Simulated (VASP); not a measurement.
Set up this calculation in VASP 6.6.1, as the native input.

* Task: single point
* Functional: PBE
* Potentials or basis: VASP PAW PBE potentials, release 64 (Sn_d, O)
* Cutoff: 600 eV
* k mesh: 3 × 3 × 2
* Occupations: gaussian, width 0.01 eV
* Spin: no spin polarisation
* Dipole correction: no
* Further INCAR settings: ALGO = Normal; EDIFF = 1e-06; NBANDS = 28

The structure of SnO lies in POSCAR:

```
SnO
1.0
    3.7986000000      0.0000000000      0.0000000000
    0.0000000000      3.7986000000      0.0000000000
    0.0000000000      0.0000000000      4.8408000000
Sn O
2 2
Direct
    0.5000000000      0.0000000000      0.2369000000
    0.0000000000      0.5000000000      0.7631000000
    0.0000000000      0.0000000000      0.0000000000
    0.5000000000      0.5000000000      0.0000000000
```

The input as run:

INCAR

```
PREC = Accurate
ENCUT = 600
EDIFF = 1E-6
ISMEAR = 0
SIGMA = 0.01
LREAL = False
LASPH = True
NELM = 120
ALGO = Normal
ISIF = 2
LWAVE = False
LCHARG = False
GGA = PE
NBANDS = 28
GGA_COMPAT = False
```

KPOINTS

```
regular mesh
0
Gamma
  3 3 2
```

Potentials or basis: VASP PAW PBE potentials, release 64 (Sn_d, O).

Run with:

```console
$ cat potpaw_PBE.64/Sn_d/POTCAR potpaw_PBE.64/O/POTCAR > POTCAR
$ mpirun -np 1 vasp_std > vasp.out
```

It gave:

| Quantity | Value |
| --- | --- |
| Pressure | 4.9 GPa |
| Largest force | 0.626 eV/Å |
| Band gap on the k mesh | 1.06 eV (least direct gap 2.09 eV) |

Caveat: the k points lie up to 0.65 Å⁻¹ apart; spin-orbit coupling is left out, which moves the levels of the heavy elements.

It took 11 s on 1 thread of Intel Xeon 8481C (shared host), peak memory 0.18 GiB.
